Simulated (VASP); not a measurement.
# CoSi2 (fluorite type) (Fm-3m) in VASP: notebook

The runs below take CoSi2 (fluorite type) through single point, with PBE.

All numbers are computed with VASP 6.6.1; they aren't measurements. Logs are shortened: lines on timing, memory, paths and dates and some standing lists are left out, and cuts for length are marked.

## 1. The cell of the first run

Symmetry: Fm-3m, No. 225, cubic system. The conventional cell has a = 4.804 Å, b = 4.804 Å, c = 4.804 Å, α = 90.00°, β = 90.00°, γ = 90.00°. Within 2.8 Å of Co (site symmetry m-3m) lie 8 Si at 2.08 Å. Si (site symmetry -43m) has 4 Co at 2.08 Å and 6 Si at 2.40 Å within 2.8 Å.

## 2. Single point, PBE (9.24 Å³/atom)

Input file INCAR:

```
SYSTEM = CoSi2
ALGO = Normal ; EDIFF = 1E-6
ENCUT = 600 ; GGA = PE
GGA_COMPAT = .False. ; ISIF = 2
ISMEAR = -1 ; LASPH = .True.
LCHARG = .False. ; LREAL = .False.
LWAVE = .False. ; NBANDS = 16
NELM = 120 ; PREC = Accurate
SIGMA = 0.1
```

Input file KPOINTS:

```
k-points
0
Gamma
  11 11 11
  0 0 0
```

Input file POSCAR:

```
CoSi2
1.0
    0.0000000000      2.4019870722      2.4019870722
    2.4019870722      0.0000000000      2.4019870722
    2.4019870722      2.4019870722      0.0000000000
Co Si
1 2
Direct
    0.0000000000      0.0000000000      0.0000000000
    0.2500000000      0.2500000000      0.2500000000
    0.7500000000      0.7500000000      0.7500000000
```

Potentials or basis: VASP PAW PBE potentials, release 64 (Co, Si).

Run with:

```sh
$ cat potpaw_PBE.64/Co/POTCAR potpaw_PBE.64/Si/POTCAR > POTCAR
$ mpirun -np 1 vasp_std > vasp.out
```

OUTCAR:

```text
SYSTEM = CoSi2
   EDIFF = 1E-6
   ENCUT = 600
   GGA = PE
   ISIF = 2
   ISMEAR = -1
   LASPH = .True.
   LREAL = .False.
   NELM = 120
   PREC = Accurate

 ion  position               nearest neighbor table
   1  0.000  0.000  0.000-   3 2.08   3 2.08   3 2.08   2 2.08   3 2.08   2 2.08   2 2.08   2 2.08

   2  0.250  0.250  0.250-   1 2.08   1 2.08   1 2.08   1 2.08   3 2.40   3 2.40   3 2.40   3 2.40
                             3 2.40   3 2.40
   3  0.750  0.750  0.750-   1 2.08   1 2.08   1 2.08   1 2.08   2 2.40   2 2.40   2 2.40   2 2.40
                             2 2.40   2 2.40

  LATTYP: Found a face centered cubic cell.
 ALAT       =     4.8039741444

  Lattice vectors:

 A1 = (   0.0000000000,   2.4019870722,   2.4019870722)
 A2 = (   2.4019870722,   0.0000000000,   2.4019870722)
 A3 = (   2.4019870722,   2.4019870722,   0.0000000000)

Analysis of symmetry for initial positions (statically):
=====================================================================
 Subroutine PRICEL returns:
 Original cell was already a primitive cell.

 Routine SETGRP: Setting up the symmetry group for a
 face centered cubic supercell.

 Subroutine GETGRP returns: Found 48 space group operations
 (whereof 48 operations were pure point group operations)
 out of a pool of 48 trial point group operations.

The static configuration has the point symmetry O_h .

Analysis of symmetry for dynamics (positions and initial velocities):
=====================================================================
 Subroutine PRICEL returns:
 Original cell was already a primitive cell.

 Routine SETGRP: Setting up the symmetry group for a
 face centered cubic supercell.

 Subroutine GETGRP returns: Found 48 space group operations
 (whereof 48 operations were pure point group operations)
 out of a pool of 48 trial point group operations.

The dynamic configuration has the point symmetry O_h .

 Subroutine INISYM returns: Found 48 space group operations
 (whereof 48 operations are pure point group operations),
 and found     1 'primitive' translations

----------------------------------------------------------------------------------------

                                     Primitive cell

  volume of cell :      27.7167

  direct lattice vectors                    reciprocal lattice vectors
     0.000000000  2.401987072  2.401987072    -0.208160987  0.208160987  0.208160987
     2.401987072  0.000000000  2.401987072     0.208160987 -0.208160987  0.208160987
     2.401987072  2.401987072  0.000000000     0.208160987  0.208160987 -0.208160987

  length of vectors
     3.396922694  3.396922694  3.396922694     0.360545406  0.360545406  0.360545406

  position of ions in fractional coordinates (direct lattice)
     0.000000000  0.000000000  0.000000000
     0.250000000  0.250000000  0.250000000
     0.750000000  0.750000000  0.750000000

  ion indices of the primitive-cell ions
   primitive index   ion index
                 1           1
                 2           2
                 3           3

----------------------------------------------------------------------------------------

 KPOINTS: k-points

Automatic generation of k-mesh.
 Grid dimensions read from file:
 generate k-points for:   11   11   11

 Generating k-lattice:

  Cartesian coordinates                     Fractional coordinates (reciprocal lattice)
    -0.018923726  0.018923726  0.018923726     0.090909091  0.000000000  0.000000000
     0.018923726 -0.018923726  0.018923726     0.000000000  0.090909091  0.000000000
     0.018923726  0.018923726 -0.018923726     0.000000000  0.000000000  0.090909091

  Length of vectors
     0.032776855  0.032776855  0.032776855

  Shift w.r.t. Gamma in fractional coordinates (k-lattice)
     0.000000000  0.000000000  0.000000000

 Subroutine IBZKPT returns following result:
 ===========================================

 Found     56 irreducible k-points:

 Following reciprocal coordinates:
            Coordinates               Weight
  0.000000  0.000000  0.000000      1.000000
  0.090909  0.000000  0.000000      8.000000
  0.181818  0.000000  0.000000      8.000000
  0.272727  0.000000  0.000000      8.000000
  0.363636  0.000000  0.000000      8.000000
  0.454545  0.000000  0.000000      8.000000
[... 16 lines left out ...]
 -0.272727  0.181818  0.000000     24.000000
 -0.181818  0.181818  0.000000     12.000000
 [... further k-points ...]
   k-points           NKPTS =     56   k-points in BZ     NKDIM =     56   number of bands    NBANDS=     16
   number of dos      NEDOS =    301   number of ions     NIONS =      3
   total plane-waves  NPLWV =  21952
   dimension x,y,z NGX =    28 NGY =   28 NGZ =   28
   dimension x,y,z NGXF=    56 NGYF=   56 NGZF=   56
   ions per type =               1   2
   NGX,Y,Z   is equivalent  to a cutoff of  13.70, 13.70, 13.70 a.u.
   NGXF,Y,Z  is equivalent  to a cutoff of  27.41, 27.41, 27.41 a.u.
 SYSTEM =  CoSi2
   PREC   = accura    normal or accurate (medium, high low for compatibility)
   ISTART =      0    job   : 0-new  1-cont  2-samecut
   ICHARG =      2    charge: 1-file 2-atom 10-const
   ISPIN  =      1    spin polarized calculation?
   LNONCOLLINEAR =      F non collinear calculations
   LSORBIT =      F    spin-orbit coupling
   LASPH  =      T    aspherical Exc in radial PAW
   ENCUT  =  600.0 eV  44.10 Ry    6.64 a.u.   6.78  6.78  6.78*2*pi/ulx,y,z
   NELM   =    120;   NELMIN=  2; NELMDL= -5     # of ELM steps
   EDIFF  = 0.1E-05   stopping-criterion for ELM
   LREAL  =      F    real-space projection
   EDIFFG = 0.1E-04   stopping-criterion for IOM
   NSW    =      0    number of steps for IOM
   IBRION =     -1    ionic relax: 0-MD 1-quasi-New 2-CG
   NFREE  =      0    steps in history (QN), initial steepest desc. (CG)
   ISIF   =      2    stress and relaxation
   ISYM   =      2    0-nonsym 1-usesym 2-fastsym
   POTIM  = 0.5000    time-step for ionic-motion
   TEBEG  =    0.0;   TEEND  =   0.0 temperature during run
   PSTRESS=    0.0 pullay stress
   NELECT =      17.0000    total number of electrons
   NUPDOWN=      -1.0000    fix difference up-down
   EMIN   =  10.00;   EMAX   =-10.00  energy-range for DOS
   EFERMI =   0.00;   METHOD = LEGACY
   ISMEAR =    -1;   SIGMA  =   0.10  broadening in eV -4-tet -1-fermi 0-gaus
   EFERMI_NEDOS =   21; number of points for ismear=-14 and -15
   IALGO  =     38    algorithm
   IMIX   =      4    mixing-type and parameters
     AMIX     =   0.40;   BMIX     =  1.00
     AMIX_MAG =   1.60;   BMIX_MAG =  1.00
  volume/ion in A,a.u.               =       9.24        62.35
  Fermi-wavevector in a.u.,A,eV,Ry     =   1.390947  2.628508 26.323635  1.934733
  Thomas-Fermi vector in A             =   2.514833
   LORBIT       =      0    0 simple, 1 ext, 2 COOP (PROOUT), +10 PAW based schemes
   GGA     = PE    functional components
   LHFCALC =     F    Hartree Fock is set to
   AEXX    =    0.0000 exact exchange contribution
   IVDW    =     0    specifies the selected vdW correction
   LEPSILON=     F    determine dielectric tensor
   LRPA    =     F    only Hartree local field effects (RPA)
 non-spin polarized calculation
  energy-cutoff  :      600.00
  volume of cell :       27.72
 maximum number of plane-waves:       941
   NGX = 13   NGY = 13   NGZ = 13

 number of electron      17.0000004 magnetization

 Free energy of the ion-electron system (eV)
  ---------------------------------------------------
  ext. energy  EPLUGINS =         0.00000000
  ---------------------------------------------------
  free energy    TOTEN  =       -16.28264574 eV

  energy without entropy =      -16.26182780  energy(sigma->0) =      -16.27223677

 E-fermi :  15.1929     XC(G=0): -13.3256

 val. band max:       15.1840179695   @ k =  -0.2727   0.2727   0.0000
 cond. band min:      15.3239691616   @ k =   0.2727   0.1818   0.0909
 fundamental gap:      0.1399511921
 Fermi energy:        15.1929484300

 k-point     1 :       0.0000    0.0000    0.0000
  band No.  band energies     occupation
      1      -0.7417      2.00000
      2       9.3634      2.00000
      3       9.3634      2.00000
      4       9.3634      2.00000
      5      11.8579      2.00000
      6      11.8579      2.00000
[... 8 lines left out ...]
     15      22.6383      0.00000
     16      22.6383      0.00000

 k-point     2 :       0.0909    0.0000    0.0000
  band No.  band energies     occupation
      1      -0.5811      2.00000
      2       9.1412      2.00000
      3       9.4217      2.00000
      4       9.4217      2.00000
      5      11.8063      2.00000
      6      11.8063      2.00000
[... 8 lines left out ...]
     15      21.7755      0.00000
     16      22.6493      0.00000

 k-point     3 :       0.1818    0.0000    0.0000
  band No.  band energies     occupation
      1      -0.1038      2.00000
      2       8.4845      2.00000
      3       9.5692      2.00000
      4       9.5692      2.00000
      5      11.7145      2.00000
      6      11.7145      2.00000
[... 8 lines left out ...]
     15      21.9041      0.00000
     16      24.0145      0.00000

 k-point     4 :       0.2727    0.0000    0.0000
  band No.  band energies     occupation
      1       0.6752      2.00000
      2       7.4201      2.00000
      3       9.7239      2.00000
      4       9.7239      2.00000
      5      11.7351      2.00000
      6      11.7351      2.00000
[... 8 lines left out ...]
     15      23.3164      0.00000
     16      25.6682      0.00000
[... 324 lines left out ...]
 k-point    22 :      -0.3636    0.1818    0.0000
  band No.  band energies     occupation
      1       3.0748      2.00000
      2       5.4594      2.00000
      3       8.7148      2.00000
      4      10.2196      2.00000
      5      11.4076      2.00000
      6      11.5300      2.00000
[... 8 lines left out ...]
     15      26.0132      0.00000
     16      26.6683      0.00000

 k-point    23 :      -0.2727    0.1818    0.0000
  band No.  band energies     occupation
      1       1.8867      2.00000
      2       6.7715      2.00000
      3       8.7222      2.00000
      4      10.3546      2.00000
      5      11.0437      2.00000
      6      12.1606      2.00000
[... 8 lines left out ...]
     15      24.8862      0.00000
     16      27.3232      0.00000

 k-point    24 :      -0.1818    0.1818    0.0000
  band No.  band energies     occupation
      1       0.9346      2.00000
      2       7.6836      2.00000
      3       9.0091      2.00000
      4      10.1381      2.00000
      5      11.0705      2.00000
      6      12.1622      2.00000
[... 8 lines left out ...]
     15      24.6178      0.00000
     16      26.6238      0.00000

 [... further k-points ...]

------------------------ aborting loop because EDIFF is reached ----------------------------------------

  FORCE on cell =-STRESS in cart. coord.  units (eV):
  Direction    XX          YY          ZZ          XY          YZ          ZX
  --------------------------------------------------------------------------------------
  -------------------------------------------------------------------------------------
  Total       20.8996103     20.8996103     20.8996103      0.0000000      0.0000000     -0.0000000
  in kB     1208.1108325   1208.1108325   1208.1108325      0.0000000      0.0000000     -0.0000000
  external PRESSURE =    1208.1108325 kB  Pullay stress =       0.0000000 kB

 VOLUME and BASIS-vectors are now :
 -----------------------------------------------------------------------------
  energy-cutoff  :      600.00
  volume of cell :       27.72
      direct lattice vectors                 reciprocal lattice vectors
     0.000000000  2.401987072  2.401987072    -0.208160987  0.208160987  0.208160987
     2.401987072  0.000000000  2.401987072     0.208160987 -0.208160987  0.208160987
     2.401987072  2.401987072  0.000000000     0.208160987  0.208160987 -0.208160987

 POSITION                                       TOTAL-FORCE (eV/Angst)
 -----------------------------------------------------------------------------------
      0.00000      0.00000      0.00000         0.000000      0.000000     -0.000000
      1.20099      1.20099      1.20099        -0.000000     -0.000000     -0.000000
      3.60298      3.60298      3.60298         0.000000      0.000000      0.000000
 -----------------------------------------------------------------------------------
    total drift:                               -0.000000     -0.000000      0.000000

  FREE ENERGIE OF THE ION-ELECTRON SYSTEM (eV)
  ---------------------------------------------------
  free  energy   TOTEN  =       -16.2826457380 eV

  energy  without entropy=      -16.2618278026  energy(sigma->0) =      -16.27223677
```

It took 54 s on 1 thread of Intel Xeon 8481C, shared host; peak memory 0.17 GiB.

Results:

```yaml
Free_energy: -16.2826 eV
Pressure: 120.8 GPa
Band_gap_on_the_k_mesh: zero (an odd number of electrons rules out a gap without spin polarisation)
```

Caveat: the cell stands under pressure; an odd number of electrons without spin polarisation forces a metal; a magnetic or distorted state may lie lower. Spin polarisation is off, so any magnetic state and its effect on volume and gap are missing.

[end of part 1 of 2]

The gap in the log of VASP goes by the Fermi energy; the results here count the filled bands.